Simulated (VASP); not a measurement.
# Li (C2/m) in VASP: notebook

The runs below take Li through single point, with LDA.

All numbers are computed with VASP 6.6.1; they aren't measurements. Logs are shortened: lines on timing, memory, paths and dates and some standing lists are left out, and cuts for length are marked.

## 1. The cell of the first run

The structure is monoclinic, space group C2/m (No. 12). The conventional cell has a = 5.394 Å, b = 3.114 Å, c = 5.105 Å, α = 90.00°, β = 95.05°, γ = 90.00°. Li (site symmetry m) has 13 Li at 3.02 to 4.05 Å within 4.1 Å.

## 2. Single point, LDA

INCAR

```
SYSTEM = Li
  ALGO = Normal
  EDIFF = 1E-6
  ENCUT = 750
  GGA_COMPAT = .FALSE.
  ISIF = 2
  ISMEAR = 0
  LASPH = .TRUE.
  LCHARG = .FALSE.
  LREAL = .FALSE.
  LWAVE = .FALSE.
  NBANDS = 10
  NELM = 120
  PREC = Accurate
  SIGMA = 0.05
```

KPOINTS

```
k-points
0
G
  7 7 7
  0 0 0
```

POSCAR

```
Li
1.0
    0.0000000000      2.2020000000      2.2020000000
    2.2020000000      0.0000000000      2.2020000000
    4.9545000000      4.9545000000      1.1010000000
Li
2
Direct
    0.0000000000      0.0000000000      0.0000000000
   -0.1250000000     -0.1250000000      0.5000000000
```

Potentials or basis: VASP PAW LDA potentials, release 64 (Li_sv).

The run is started by

```sh
> cat potpaw_LDA.64/Li_sv/POTCAR > POTCAR
> mpirun -np 1 vasp_std > vasp.out
```

OUTCAR:

```text
SYSTEM = Li
   EDIFF = 1E-6
   ENCUT = 750
   ISIF = 2
   ISMEAR = 0
   LASPH = .TRUE.
   LREAL = .FALSE.
   NELM = 120
   PREC = Accurate

 ion  position               nearest neighbor table
   1  0.000  0.000  0.000-
   2  0.875  0.875  0.500-

  LATTYP: Found a base centered monoclinic cell.
 ALAT       =     5.3937764136
 B/A-ratio  =     0.5773502692
 C/A-ratio  =     0.9464847243
 COS(beta)  =    -0.0880450906

  Lattice vectors:

 A1 = (   0.0000000000,   2.2020000000,   2.2020000000)
 A2 = (   2.2020000000,   0.0000000000,   2.2020000000)
 A3 = (   2.7525000000,   2.7525000000,  -3.3030000000)

Analysis of symmetry for initial positions (statically):
=====================================================================
 Subroutine PRICEL returns:
 Original cell was already a primitive cell.

 Routine SETGRP: Setting up the symmetry group for a
 base centered monoclinic supercell.

 Subroutine GETGRP returns: Found  4 space group operations
 (whereof  2 operations were pure point group operations)
 out of a pool of  4 trial point group operations.

The static configuration has the point symmetry C_1h.
 The point group associated with its full space group is C_2h.

Analysis of symmetry for dynamics (positions and initial velocities):
=====================================================================
 Subroutine PRICEL returns:
 Original cell was already a primitive cell.

 Routine SETGRP: Setting up the symmetry group for a
 base centered monoclinic supercell.

 Subroutine GETGRP returns: Found  4 space group operations
 (whereof  2 operations were pure point group operations)
 out of a pool of  4 trial point group operations.

The dynamic configuration has the point symmetry C_1h.
 The point group associated with its full space group is C_2h.

 Subroutine INISYM returns: Found  4 space group operations
 (whereof  2 operations are pure point group operations),
 and found     1 'primitive' translations

----------------------------------------------------------------------------------------

                                     Primitive cell

  volume of cell :      42.7083

  direct lattice vectors                    reciprocal lattice vectors
     0.000000000  2.202000000  2.202000000    -0.255449591  0.198683015  0.255449591
     2.202000000  0.000000000  2.202000000     0.198683015 -0.255449591  0.255449591
     4.954500000  4.954500000  1.101000000     0.113533152  0.113533152 -0.113533152

  length of vectors
[... 89 lines left out ...]
   ISYM   =      2    0-nonsym 1-usesym 2-fastsym
   POTIM  = 0.5000    time-step for ionic-motion
   TEBEG  =    0.0;   TEEND  =   0.0 temperature during run
   PSTRESS=    0.0 pullay stress
   NELECT =       6.0000    total number of electrons
   NUPDOWN=      -1.0000    fix difference up-down
   EMIN   =  10.00;   EMAX   =-10.00  energy-range for DOS
   EFERMI =   0.00;   METHOD = LEGACY
   ISMEAR =     0;   SIGMA  =   0.05  broadening in eV -4-tet -1-fermi 0-gaus
   EFERMI_NEDOS =   21; number of points for ismear=-14 and -15
   IALGO  =     38    algorithm
   IMIX   =      4    mixing-type and parameters
     AMIX     =   0.40;   BMIX     =  1.00
     AMIX_MAG =   1.60;   BMIX_MAG =  1.00
  volume/ion in A,a.u.               =      21.35       144.10
  Fermi-wavevector in a.u.,A,eV,Ry     =   0.851049  1.608250  9.854489  0.724285
  Thomas-Fermi vector in A             =   1.967122
   LORBIT       =      0    0 simple, 1 ext, 2 COOP (PROOUT), +10 PAW based schemes
   GGA     = CA    functional components
   LHFCALC =     F    Hartree Fock is set to
   AEXX    =    0.0000 exact exchange contribution
   IVDW    =     0    specifies the selected vdW correction
   LEPSILON=     F    determine dielectric tensor
   LRPA    =     F    only Hartree local field effects (RPA)
 non-spin polarized calculation
 Gauss-broadening in eV      SIGMA  =   0.05
  energy-cutoff  :      750.00
  volume of cell :       42.71
 maximum number of plane-waves:      2007
   NGX = 13   NGY = 13   NGZ = 31

 number of electron       6.0000004 magnetization

 Free energy of the ion-electron system (eV)
  ---------------------------------------------------
  ext. energy  EPLUGINS =         0.00000000
  ---------------------------------------------------
  free energy    TOTEN  =        -4.07916314 eV

  energy without entropy =       -4.07855216  energy(sigma->0) =       -4.07885765

 E-fermi :   0.4572     XC(G=0):  -7.0132

 val. band max:        0.4491151185   @ k =   0.0000   0.0000   0.0000
 cond. band min:       0.4893935830   @ k =   0.1429   0.1429   0.1429
 fundamental gap:      0.0402784645
 Fermi energy:         0.4571978495

 k-point     1 :       0.0000    0.0000    0.0000
  band No.  band energies     occupation
      1     -45.2586      2.00000
      2     -45.2416      2.00000
      3      -2.9817      2.00000
      4       0.4491      1.18083
      5       3.2446      0.00000
      6      12.0840      0.00000
      7      12.6318      0.00000
      8      13.2704      0.00000
      9      14.0510      0.00000
     10      14.1595      0.00000
[... 287 lines left out ...]
 k-point    24 :       0.1429    0.1429    0.1429
  band No.  band energies     occupation
      1     -45.2556      2.00000
      2     -45.2406      2.00000
      3      -2.6062      2.00000
      4       0.4894      0.36249
      5       3.8923      0.00000
      6      10.1202      0.00000
      7      10.9881      0.00000
      8      12.1880      0.00000
      9      13.5237      0.00000
     10      13.5554      0.00000

 [... further k-points ...]

------------------------ aborting loop because EDIFF is reached ----------------------------------------

  FORCE on cell =-STRESS in cart. coord.  units (eV):
  Direction    XX          YY          ZZ          XY          YZ          ZX
  --------------------------------------------------------------------------------------
  -------------------------------------------------------------------------------------
  Total       -0.4090293     -0.4090293     -0.4567976      0.0518651     -0.1453919     -0.1453919
  in kB      -15.3445111    -15.3445111    -17.1365144      1.9456927     -5.4542968     -5.4542966
  external PRESSURE =     -15.9418456 kB  Pullay stress =       0.0000000 kB

 VOLUME and BASIS-vectors are now :
 -----------------------------------------------------------------------------
  energy-cutoff  :      750.00
  volume of cell :       42.71
      direct lattice vectors                 reciprocal lattice vectors
     0.000000000  2.202000000  2.202000000    -0.255449591  0.198683015  0.255449591
     2.202000000  0.000000000  2.202000000     0.198683015 -0.255449591  0.255449591
     4.954500000  4.954500000  1.101000000     0.113533152  0.113533152 -0.113533152

 POSITION                                       TOTAL-FORCE (eV/Angst)
 -----------------------------------------------------------------------------------
      0.00000      0.00000      0.00000         0.019429      0.019429      0.009645
      4.40400      4.40400      4.40400        -0.019429     -0.019429     -0.009645
 -----------------------------------------------------------------------------------
    total drift:                                0.000000      0.000000      0.000000

  FREE ENERGIE OF THE ION-ELECTRON SYSTEM (eV)
  ---------------------------------------------------
  free  energy   TOTEN  =        -4.0791631374 eV

  energy  without entropy=       -4.0785521574  energy(sigma->0) =       -4.07885765
```

stdout:

```text
POSCAR found type information on POSCAR Li
 POSCAR found :  1 types and       2 ions
 scaLAPACK will be used
 LDA part: xc-table for (Slater(with rela. corr.)+CA(PZ))
 , standard interpolation
 POSCAR, INCAR and KPOINTS ok, starting setup
 FFT: planning ... GRIDC
 FFT: planning ... GRID_SOFT
 FFT: planning ... GRID
 WAVECAR not read
 entering main loop
```

It took 31 s on 1 thread of Intel Xeon (Emerald Rapids), shared host; peak memory 0.2 GiB.

Results:

```yaml
Free_energy: -4.0792 eV
Pressure: -1.6 GPa
Largest_force: 0.029 eV/Å
Band_gap_on_the_k_mesh: zero (bands 3 and 4 overlap by 3.29 eV)
```

Forces on the atoms (eV/Å):
```
Li   0.019  0.019  0.010
Li  -0.019 -0.019 -0.010
```

## 3. Single point, LDA

INCAR

```
PREC = Accurate
ENCUT = 750
EDIFF = 1E-6
ISMEAR = 0
SIGMA = 0.05
LREAL = F
LASPH = T
NELM = 120
ALGO = Normal
ISIF = 2
LWAVE = F
LCHARG = T
GGA = CA
LELF = T
LVHAR = T
NBANDS = 10
GGA_COMPAT = F
```

KPOINTS

```
regular mesh
0
Gamma
  7 7 7
```

POSCAR

```
Li
1.0
    0.0000000000      2.2020000000      2.2020000000
    2.2020000000      0.0000000000      2.2020000000
    5.5050000000      5.5050000000      2.2020000000
Li
2
Direct
    0.0000000000      0.0000000000      0.0000000000
   -0.2500000000     -0.2500000000      0.5000000000
```

Potentials or basis: VASP PAW LDA potentials, release 64 (Li_sv).

The run is started by

```sh
> cat potpaw_LDA.64/Li_sv/POTCAR > POTCAR
> mpirun -np 1 vasp_std > vasp.out
```

It took 58 s on 1 thread of Intel Xeon (Emerald Rapids), shared host; peak memory 0.2 GiB.

It converged, with:

```
Free energy            : -4.0362 eV
Pressure               : -1.6 GPa
Largest force          : 0.148 eV/Å
Band gap on the k mesh : zero (bands 3 and 4 overlap by 3.14 eV)
```

Forces on the atoms (eV/Å):
```
Li   0.021  0.021 -0.145
Li  -0.021 -0.021  0.145
```

Stress tensor (GPa, compression positive):
```
-2.17  0.49 -1.00
 0.49 -2.17 -1.00
-1.00 -1.00 -0.34
```

Levels at points of the mesh, in eV from the Fermi level:
| k point | band 1 | band 2 | band 3 | band 4 | band 5 | band 6 | band 7 | band 8 |
| --- | --- | --- | --- | --- | --- | --- | --- | --- |
| (0.00, 0.00, 0.00) | -45.85 | -45.82 | -3.52 | -0.13 | 2.72 | 11.97 | 12.35 | 12.36 |

The gap in the log of VASP goes by the Fermi energy; the results here count the filled bands.